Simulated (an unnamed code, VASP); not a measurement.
Two plane-wave programs on Tl

```xyz
2
Lattice="3.4014 0.0000 0.0000 -1.7007 2.9457 0.0000 0.0000 0.0000 5.4430" Properties=species:S:1:pos:R:3 pbc="T T T"
Tl    0.0000    1.9638    1.3608
Tl    1.7007    0.9819    4.0823
```

Alike in both runs: task single point; functional LDA; k mesh 11 × 11 × 6; no spin polarisation.

|  | VASP | unnamed code |
| --- | --- | --- |
| version | VASP 6.6.1 | unnamed code |
| potentials or method | VASP PAW LDA potentials, release 64 (Tl_d), cutoff 520 eV | plane waves (420 eV) with PAW, scalar-relativistic |
| occupations | methfessel-paxton of order 1, width 1 eV | cold, width 1 eV |
| valence electrons in the cell | 26 | 26 |

VASP gave:

- pressure (GPa): 0.0
- traceless stress, the component that is largest in VASP (GPa): -0.10

**Question.** Which values does the unnamed code return?

**Answer.** Pressure (GPa): 0.0; traceless stress, the component that is largest in VASP (GPa): 0.18.

LDA's correlation is that of Perdew and Zunger in VASP and of Perdew and Wang (1992) in the unnamed code.

Spin-orbit coupling is off throughout.

Run times:

|  | VASP | unnamed code |
| --- | --- | --- |
| wall time | not given | 1.4 s |
| run on | 1 core | 2 threads |
| processor | AMD EPYC 9R45 (Zen 5) | Arm Neoverse V1 |
| launch command | `mpirun -np 1 vasp_std > vasp.out` | `dft run input.yaml --threads 2 --pin off --max-ram 5120MiB --backend cpu --events-out ev --progress --plain --runs-dir out` |

Each run was timed once on a host shared with other jobs, which can slow it. A time includes anything else that the run computed. The unnamed code was a development build. These times show the scale of the cost.
